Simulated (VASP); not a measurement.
Input of a VASP 6.6.1 run:

File INCAR:

```
SYSTEM = CsBr
PREC     = Accurate       ! precision mode
ENCUT    = 500            ! plane-wave cutoff, eV
EDIFF    = 1E-6           ! SCF threshold, eV
ISMEAR   = 0              ! smearing method
SIGMA    = 0.1            ! smearing width, eV
LREAL    = .False.        ! projectors in reciprocal space
LASPH    = .True.         ! aspherical terms in the spheres
NELM     = 120            ! most SCF steps
ALGO     = Normal         ! electronic algorithm
ISIF     = 2              ! what is computed and relaxed
LWAVE    = .False.        ! write WAVECAR
LCHARG   = .True.         ! write CHGCAR
GGA      = PE             ! functional
LELF     = .True.         ! ELF
LVHAR    = .True.       
NBANDS   = 15             ! bands
GGA_COMPAT= .False.
```

KPOINTS

```
regular mesh
0
Gamma
  4 4 4
  0 0 0
```

POSCAR

```
CsBr
1.0
    4.4200619117      0.0000000000      0.0000000000
    0.0000000000      4.4200619117      0.0000000000
    0.0000000000      0.0000000000      4.4200619117
Cs Br
1 1
Direct
    0.0000000000      0.0000000000      0.0000000000
    0.5000000000      0.5000000000      0.5000000000
```

Potentials or basis: VASP PAW PBE potentials, release 64 (Cs_sv, Br).

The run is started by

```console
$ cat potpaw_PBE.64/Cs_sv/POTCAR potpaw_PBE.64/Br/POTCAR > POTCAR
$ mpirun -np 1 vasp_std > vasp.out
```

Task: What does it give for the band gap on the k mesh?

Result: 4.17 eV, indirect (least direct gap 4.20 eV).

Task: What does it give for the pressure?

Result: -0.2 GPa.

Caveat: the cell differs from its parent crystal (Cl replaced by Br, lengths x 1.031, strained); spin-orbit coupling is left out, which moves the levels of the heavy elements. A k mesh can miss the band edges.

Run time: the PBE single point behind this (2 atoms in its input) took 5.9 s of wall time on one MPI rank of Intel Xeon Platinum 8488C (Sapphire Rapids). The host was shared, so the time is rough.
